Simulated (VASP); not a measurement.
# Si2Ge3 (P4_2/mnm) in VASP: relaxation of cell and atoms with PBE

Aim: the relaxation of cell and atoms of Si2Ge3 with PBE.

Everything below comes from runs of VASP 6.6.1. Logs are shortened: lines on timing, memory, paths and dates and some standing lists are left out, and cuts for length are marked.

### 1 The cell of the first run

Symmetry: P4_2/mnm, No. 136, tetragonal system. The conventional cell has a = 5.115 Å, b = 5.115 Å, c = 9.482 Å, α = 90.00°, β = 90.00°, γ = 90.00°. Within 3.1 Å of Si (site symmetry m2m) lie 3 Ge at 2.31 to 2.42 Å and 1 Si at 2.61 Å. Ge (site symmetry 2mm) has 2 Si at 2.42 Å and 1 Ge at 2.70 Å within 3.2 Å. Within 3.1 Å of Ge (site symmetry mmm) lie 2 Si at 2.31 Å and 2 Ge at 2.70 Å.

The cell was generated, and may not be a known phase.

### 2 Relaxation of cell and atoms, PBE

Contents of INCAR:

```
PREC = Accurate ; ENCUT = 600
EDIFF = 1E-6 ; ISMEAR = 0
SIGMA = 0.1 ; LREAL = F
LASPH = T ; NELM = 100
ALGO = Fast ; ISIF = 3
LWAVE = F ; LCHARG = F
GGA = PE ; IBRION = 2
NSW = 100 ; EDIFFG = -0.01
KPAR = 4
```

Contents of KPOINTS:

```
regular mesh
0
Gamma
  8 8 4
```

Contents of POSCAR:

```
Si2Ge3
1.0
    5.1146010020      0.0000000000      0.0000000000
    0.0000000000      5.1146010020      0.0000000000
    0.0000000000      0.0000000000      9.4819864888
Si Ge
4 6
Direct
    0.6801513049      0.3198486951      0.0000000000
    0.3198486951      0.6801513049      0.0000000000
    0.1801513049      0.1801513049      0.5000000000
    0.8198486951      0.8198486951      0.5000000000
    0.0000000000      0.0000000000      0.7150477693
    0.5000000000      0.5000000000      0.2150477693
    0.5000000000      0.5000000000      0.7849522307
    0.0000000000      0.0000000000      0.2849522307
    0.0000000000      0.0000000000      0.0000000000
    0.5000000000      0.5000000000      0.5000000000
```

Potentials or basis: VASP PAW PBE potentials, release 64 (Si, Ge_d).

The run is started by

```bash
$ cat potpaw_PBE.64/Si/POTCAR potpaw_PBE.64/Ge_d/POTCAR > POTCAR
$ mpirun -np 4 vasp_std > vasp.out
```

OUTCAR:

```text
PREC = Accurate
   ENCUT = 600
   EDIFF = 1E-6
   ISMEAR = 0
   LREAL = F
   LASPH = T
   NELM = 100
   ISIF = 3
   GGA = PE
   IBRION = 2
   NSW = 100
   EDIFFG = -0.01

 ion  position               nearest neighbor table
   1  0.680  0.320  0.000-   9 2.31   7 2.42   6 2.42   2 2.61
   2  0.320  0.680  0.000-   9 2.31   7 2.42   6 2.42   1 2.61
   3  0.180  0.180  0.500-  10 2.31   8 2.42   5 2.42   4 2.61
   4  0.820  0.820  0.500-  10 2.31   8 2.42   5 2.42   3 2.61
   5  0.000  0.000  0.715-   3 2.42   4 2.42   9 2.70
   6  0.500  0.500  0.215-   1 2.42   2 2.42  10 2.70
   7  0.500  0.500  0.785-   1 2.42   2 2.42  10 2.70
   8  0.000  0.000  0.285-   3 2.42   4 2.42   9 2.70
   9  0.000  0.000  0.000-   1 2.31   2 2.31   5 2.70   8 2.70
  10  0.500  0.500  0.500-   3 2.31   4 2.31   6 2.70   7 2.70

  LATTYP: Found a simple tetragonal cell.
 ALAT       =     5.1146010020
 C/A-ratio  =     1.8539054141

  Lattice vectors:

 A1 = (   5.1146010020,   0.0000000000,   0.0000000000)
 A2 = (   0.0000000000,   5.1146010020,   0.0000000000)
 A3 = (   0.0000000000,   0.0000000000,   9.4819864888)

Analysis of symmetry for initial positions (statically):
=====================================================================
 Subroutine PRICEL returns:
 Original cell was already a primitive cell.

 Routine SETGRP: Setting up the symmetry group for a
 simple tetragonal supercell.

 Subroutine GETGRP returns: Found 16 space group operations
 (whereof  8 operations were pure point group operations)
 out of a pool of 16 trial point group operations.

The static configuration has the point symmetry D_2h.
 The point group associated with its full space group is D_4h.

Analysis of symmetry for dynamics (positions and initial velocities):
=====================================================================
 Subroutine PRICEL returns:
 Original cell was already a primitive cell.

 Routine SETGRP: Setting up the symmetry group for a
 simple tetragonal supercell.

 Subroutine GETGRP returns: Found 16 space group operations
 (whereof  8 operations were pure point group operations)
 out of a pool of 16 trial point group operations.

The dynamic configuration has the point symmetry D_2h.
 The point group associated with its full space group is D_4h.

 Subroutine INISYM returns: Found 16 space group operations
 (whereof  8 operations are pure point group operations),
 and found     1 'primitive' translations

----------------------------------------------------------------------------------------

                                     Primitive cell

  volume of cell :     248.0406

  direct lattice vectors                    reciprocal lattice vectors
     5.114601002  0.000000000  0.000000000     0.195518673  0.000000000  0.000000000
     0.000000000  5.114601002  0.000000000     0.000000000  0.195518673  0.000000000
     0.000000000  0.000000000  9.481986489     0.000000000  0.000000000  0.105463133

  length of vectors
     5.114601002  5.114601002  9.481986489     0.195518673  0.195518673  0.105463133

  position of ions in fractional coordinates (direct lattice)
     0.680151305  0.319848695  0.000000000
     0.319848695  0.680151305  0.000000000
     0.180151305  0.180151305  0.500000000
     0.819848695  0.819848695  0.500000000
     0.000000000  0.000000000  0.715047769
     0.500000000  0.500000000  0.215047769
     0.500000000  0.500000000  0.784952231
     0.000000000  0.000000000  0.284952231
     0.000000000  0.000000000  0.000000000
     0.500000000  0.500000000  0.500000000

  ion indices of the primitive-cell ions
   primitive index   ion index
                 1           1
                 2           2
                 3           3
                 4           4
                 5           5
                 6           6
                 7           7
                 8           8
                 9           9
                10          10

----------------------------------------------------------------------------------------

 KPOINTS: regular mesh

Automatic generation of k-mesh.
 Grid dimensions read from file:
 generate k-points for:    8    8    4

 Generating k-lattice:

  Cartesian coordinates                     Fractional coordinates (reciprocal lattice)
     0.024439834  0.000000000  0.000000000     0.125000000  0.000000000  0.000000000
     0.000000000  0.024439834  0.000000000     0.000000000  0.125000000  0.000000000
     0.000000000  0.000000000  0.026365783     0.000000000  0.000000000  0.250000000

  Length of vectors
     0.024439834  0.024439834  0.026365783

  Shift w.r.t. Gamma in fractional coordinates (k-lattice)
     0.000000000  0.000000000  0.000000000

 Subroutine IBZKPT returns following result:
 ===========================================

 Found     45 irreducible k-points:

 Following reciprocal coordinates:
            Coordinates               Weight
  0.000000  0.000000  0.000000      1.000000
  0.125000  0.000000  0.000000      4.000000
  0.250000  0.000000  0.000000      4.000000
  0.375000  0.000000  0.000000      4.000000
  0.500000  0.000000  0.000000      2.000000
  0.125000  0.125000  0.000000      4.000000
[... 16 lines left out ...]
  0.375000  0.125000  0.250000     16.000000
  0.500000  0.125000  0.250000      8.000000
 [... further k-points ...]
   k-points           NKPTS =     45   k-points in BZ     NKDIM =     45   number of bands    NBANDS=     60
   number of dos      NEDOS =    301   number of ions     NIONS =     10
   total plane-waves  NPLWV = 141120
   dimension x,y,z NGX =    42 NGY =   42 NGZ =   80
   dimension x,y,z NGXF=    84 NGYF=   84 NGZF=  160
   ions per type =               4   6
   NGX,Y,Z   is equivalent  to a cutoff of  13.65, 13.65, 14.03 a.u.
   NGXF,Y,Z  is equivalent  to a cutoff of  27.30, 27.30, 28.05 a.u.
 SYSTEM =  unknown system
   PREC   = accura    normal or accurate (medium, high low for compatibility)
   ISTART =      0    job   : 0-new  1-cont  2-samecut
   ICHARG =      2    charge: 1-file 2-atom 10-const
   ISPIN  =      1    spin polarized calculation?
   LNONCOLLINEAR =      F non collinear calculations
   LSORBIT =      F    spin-orbit coupling
   LASPH  =      T    aspherical Exc in radial PAW
   ENCUT  =  600.0 eV  44.10 Ry    6.64 a.u.  10.22 10.22 18.94*2*pi/ulx,y,z
   NELM   =    100;   NELMIN=  2; NELMDL= -5     # of ELM steps
   EDIFF  = 0.1E-05   stopping-criterion for ELM
   LREAL  =      F    real-space projection
   EDIFFG = -.1E-01   stopping-criterion for IOM
   NSW    =    100    number of steps for IOM
   IBRION =      2    ionic relax: 0-MD 1-quasi-New 2-CG
   NFREE  =      1    steps in history (QN), initial steepest desc. (CG)
   ISIF   =      3    stress and relaxation
   ISYM   =      2    0-nonsym 1-usesym 2-fastsym
   POTIM  = 0.5000    time-step for ionic-motion
   TEBEG  =    0.0;   TEEND  =   0.0 temperature during run
   PSTRESS=    0.0 pullay stress
   NELECT =     100.0000    total number of electrons
   NUPDOWN=      -1.0000    fix difference up-down
   EMIN   =  10.00;   EMAX   =-10.00  energy-range for DOS
   EFERMI =   0.00;   METHOD = LEGACY
   ISMEAR =     0;   SIGMA  =   0.10  broadening in eV -4-tet -1-fermi 0-gaus
   EFERMI_NEDOS =   21; number of points for ismear=-14 and -15
   IALGO  =     68    algorithm
   IMIX   =      4    mixing-type and parameters
     AMIX     =   0.40;   BMIX     =  1.00
     AMIX_MAG =   1.60;   BMIX_MAG =  1.00
  volume/ion in A,a.u.               =      24.80       167.39
  Fermi-wavevector in a.u.,A,eV,Ry     =   1.209392  2.285420 19.900287  1.462630
  Thomas-Fermi vector in A             =   2.344971
   LORBIT       =      0    0 simple, 1 ext, 2 COOP (PROOUT), +10 PAW based schemes
   GGA     = PE    functional components
   LHFCALC =     F    Hartree Fock is set to
   AEXX    =    0.0000 exact exchange contribution
   IVDW    =     0    specifies the selected vdW correction
   LEPSILON=     F    determine dielectric tensor
   LRPA    =     F    only Hartree local field effects (RPA)
 conjugate gradient relaxation of ions
 non-spin polarized calculation
 RMM-DIIS sequential band-by-band and
 Gauss-broadening in eV      SIGMA  =   0.10
  energy-cutoff  :      600.00
  volume of cell :      248.04
 maximum number of plane-waves:      8337
 NGX is ok and might be reduce to    42

--------------------------------------- Ionic step        1  -------------------------------------------

 number of electron     100.0000076 magnetization

 Free energy of the ion-electron system (eV)
  ---------------------------------------------------
  ext. energy  EPLUGINS =         0.00000000
  ---------------------------------------------------
  free energy    TOTEN  =       -40.86377836 eV

  energy without entropy =      -40.82877764  energy(sigma->0) =      -40.84627800

------------------------ aborting loop because EDIFF is reached ----------------------------------------

  FORCE on cell =-STRESS in cart. coord.  units (eV):
  Direction    XX          YY          ZZ          XY          YZ          ZX
  --------------------------------------------------------------------------------------
  -------------------------------------------------------------------------------------
  Total        0.3938877      0.3938877     -0.9362592      0.0000000      0.0000000      0.0000000
  in kB        2.5442519      2.5442519     -6.0476105      0.0000000      0.0000000      0.0000000
  external PRESSURE =      -0.3197022 kB  Pullay stress =       0.0000000 kB
[... 337 lines left out ...]
  energy  without entropy=      -40.8330583928  energy(sigma->0) =      -40.85063250

--------------------------------------- Ionic step        9  -------------------------------------------

 number of electron     100.0000071 magnetization

 Free energy of the ion-electron system (eV)
  ---------------------------------------------------
  ext. energy  EPLUGINS =         0.00000000
  ---------------------------------------------------
  free energy    TOTEN  =       -40.86820364 eV

  energy without entropy =      -40.83305809  energy(sigma->0) =      -40.85063086

 E-fermi :   4.0239     XC(G=0):  -9.2454

 val. band max:        4.0053137388   @ k =   0.3750   0.2500   0.5000
 cond. band min:       4.0281539533   @ k =   0.0000   0.0000   0.2500
 fundamental gap:      0.0228402145
 Fermi energy:         4.0238780180

 k-point     1 :       0.0000    0.0000    0.0000
  band No.  band energies     occupation
      1     -20.8582      2.00000
      2     -20.8573      2.00000
      3     -20.8241      2.00000
      4     -20.8241      2.00000
      5     -20.7747      2.00000
      6     -20.7740      2.00000
[... 1501 lines left out ...]
     59       7.4044      0.00000
     60       7.4044      0.00000

 [... further k-points ...]

------------------------ aborting loop because EDIFF is reached ----------------------------------------

  FORCE on cell =-STRESS in cart. coord.  units (eV):
  Direction    XX          YY          ZZ          XY          YZ          ZX
  --------------------------------------------------------------------------------------
  -------------------------------------------------------------------------------------
  Total       -0.0188794     -0.0188794     -0.0086314     -0.0000000      0.0000000      0.0000000
  in kB       -0.1215680     -0.1215680     -0.0555794     -0.0000000      0.0000000      0.0000000
  external PRESSURE =      -0.0995718 kB  Pullay stress =       0.0000000 kB
[... 25 lines left out ...]
  FREE ENERGIE OF THE ION-ELECTRON SYSTEM (eV)
  ---------------------------------------------------
  free  energy   TOTEN  =       -40.8682036424 eV

  energy  without entropy=      -40.8330580858  energy(sigma->0) =      -40.85063086

 reached required accuracy - stopping structural energy minimisation
```

Run time: 28 min. Hardware: 4 MPI ranks of Oxide Virtual Turin-like, shared host; peak memory 0.79 GiB.

Results:

```yaml
Free_energy: -40.8682 eV
Relaxed_volume: 24.88 Å³/atom
Relaxed_cell: a = 5.137 Å, b = 5.137 Å, c = 9.429 Å, α = 90.00°, β = 90.00°, γ = 90.00°
Space_group_after_relaxing_to_0.1_Å: P4_2/mnm (No. 136)
Energy_gained_by_relaxing: 0.4 meV/atom
Ionic_steps: 9
Pressure_after_relaxing: 0.0 GPa
Largest_force_after_relaxing: 0.009 eV/Å
Band_gap_on_the_k_mesh: zero (bands 50 and 51 overlap by 1.06 eV)
```

Forces on the atoms (eV/Å):
```
Si   0.006 -0.006  0.000
Si  -0.006  0.006  0.000
Si   0.006  0.006  0.000
Si  -0.006 -0.006  0.000
Ge   0.000  0.000 -0.009
Ge   0.000  0.000 -0.009
Ge   0.000  0.000  0.009
Ge   0.000  0.000  0.009
Ge   0.000  0.000  0.000
Ge   0.000  0.000  0.000
```

The path:
| step | energy change (eV) | largest force (eV/Å) | pressure (GPa) | volume (Å³) |
| --- | --- | --- | --- | --- |
| 1 | 0.0000 | 0.0430 | -0.03 | 248.04 |
| 2 | -0.0031 | 0.0538 | 0.17 | 247.86 |
| 3 | -0.0031 | 0.0550 | 0.17 | 247.86 |
| 4 | -0.0043 | 0.0273 | 0.02 | 248.73 |
| 5 | -0.0043 | 0.0218 | -0.04 | 248.98 |
| 6 | -0.0043 | 0.0239 | 0.01 | 248.89 |
| 7 | -0.0043 | 0.0228 | -0.05 | 248.93 |
| 8 | -0.0044 | 0.0131 | 0.08 | 248.80 |
| 9 | -0.0044 | 0.0086 | -0.01 | 248.82 |

Final structure:
```yaml
crystal:
  lattice:
    - [5.13703, 0.00000, 0.00000]
    - [0.00000, 5.13703, 0.00000]
    - [0.00000, 0.00000, 9.42874]
  atoms:
    - { symbol: Si, position: [0.68031, 0.31969, 0.00000] }
    - { symbol: Si, position: [0.31969, 0.68031, 0.00000] }
    - { symbol: Si, position: [0.18031, 0.18031, 0.50000] }
    - { symbol: Si, position: [0.81969, 0.81969, 0.50000] }
    - { symbol: Ge, position: [0.00000, 0.00000, 0.71556] }
    - { symbol: Ge, position: [0.50000, 0.50000, 0.21556] }
    - { symbol: Ge, position: [0.50000, 0.50000, 0.78444] }
    - { symbol: Ge, position: [0.00000, 0.00000, 0.28444] }
    - { symbol: Ge, position: [0.00000, 0.00000, 0.00000] }
    - { symbol: Ge, position: [0.50000, 0.50000, 0.50000] }
```

The gap in the log of VASP goes by the Fermi energy; the results here count the filled bands.